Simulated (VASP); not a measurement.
Runs of VASP 6.6.1 on ZrB2. The structure is that of space group P6/mmm (No. 191), or close to it. The cells are those of the table. 

```tsv
cell	cutoff (eV)	gap on the mesh (eV)	pressure (GPa)	largest force (eV/Å)
a = 3.102, b = 3.102, c = 3.520 Å, angles 90.0, 90.0, 120.0°, 3 atoms	420	none	3.8	-
a = 3.165, b = 3.165, c = 3.450 Å, angles 90.0, 90.0, 120.0°, 3 atoms	420	none	-2.0	-
a = 3.165, b = 3.151, c = 3.520 Å, angles 89.8, 89.4, 119.6°, 3 atoms	520	none	-6.7	0.02
a = 3.165, b = 3.165, c = 3.555 Å, angles 90.0, 90.0, 120.0°, 3 atoms	420	none	(a)	-
a = 3.228, b = 3.228, c = 3.520 Å, angles 90.0, 90.0, 120.0°, 3 atoms	420	none	-15.6	-
a = 3.165, b = 3.165, c = 3.485 Å, angles 90.0, 90.0, 120.0°, 3 atoms	420	none	(b)	-
a = 3.133, b = 3.133, c = 3.520 Å, angles 90.0, 90.0, 120.0°, 3 atoms	420	none	-1.7	-
a = 3.165, b = 3.179, c = 3.520 Å, angles 90.2, 90.6, 120.4°, 3 atoms	520	none	-6.7	0.02
```

Alike in all rows: task electric field gradients; level LDA; potentials or basis VASP PAW LDA potentials, release 64 (Zr_sv, B); no spin polarisation; k mesh 13 × 13 × 10; smearing fermi-dirac 0.03 eV.

Estimate the missing entries.

(a) -8.9; (b) -4.5.

Caveats: the cell stands under tension (at least some runs); the stress differs along the axes, from -1 to 6 GPa (at least some runs); the stress differs along the axes, from -5 to 3 GPa (at least some runs); the stress differs along the axes, from -18 to -10 GPa (at least some runs).

A k mesh can miss the band edges, and the runs leave out spin-orbit coupling on Zr.

A gap of «none» marks levels without a gap at the run's occupations.

Run times: 8 timed runs behind this (inputs of 3 atoms) took 22 s to 1.9 min of wall time each (median 31 s), on one MPI rank of various Intel Xeon processors. Launch command: `mpirun -np 1 vasp_std > vasp.out`. The hosts were shared, so the times are rough.
